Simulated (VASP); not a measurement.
TiB2, 9 atoms in the cell. The cell holds a slab with vacuum, 9 atoms: a = 3.216 Å, b = 5.258 Å, c = 17.035 Å, α = 90.00°, β = 90.00°, γ = 90.00°. 

| Item | Value |
| --- | --- |
| Program | VASP 6.6.1 |
| Task | single point |
| Functional | PBE |
| Potentials or basis | VASP PAW PBE potentials, release 64 (Ti_sv, B) |
| Cutoff | 420 eV |
| k mesh | 12 × 8 × 1 |
| Occupations | methfessel-paxton, width 0.1 eV |
| Spin | no spin polarisation |
| Dipole correction | yes |
| Further INCAR settings | ALGO = Normal; EDIFF = 1e-06; NBANDS = 37; NELMDL = -8 |

Potentials or basis: VASP PAW PBE potentials, release 64 (Ti_sv, B).

Command:

```bash
$ cat potpaw_PBE.64/Ti_sv/POTCAR potpaw_PBE.64/B/POTCAR > POTCAR
$ mpirun -np 1 vasp_std > vasp.out
```

Hardware: 1 thread of Intel Xeon 8481C (shared host).

Problem. Estimate the wall time of this run.

Solution. Run time: 8.4 min on 1 thread of Intel Xeon 8481C, with other jobs on the host, peak memory 0.44 GiB. Counts: scf iterations 27, k points 35.
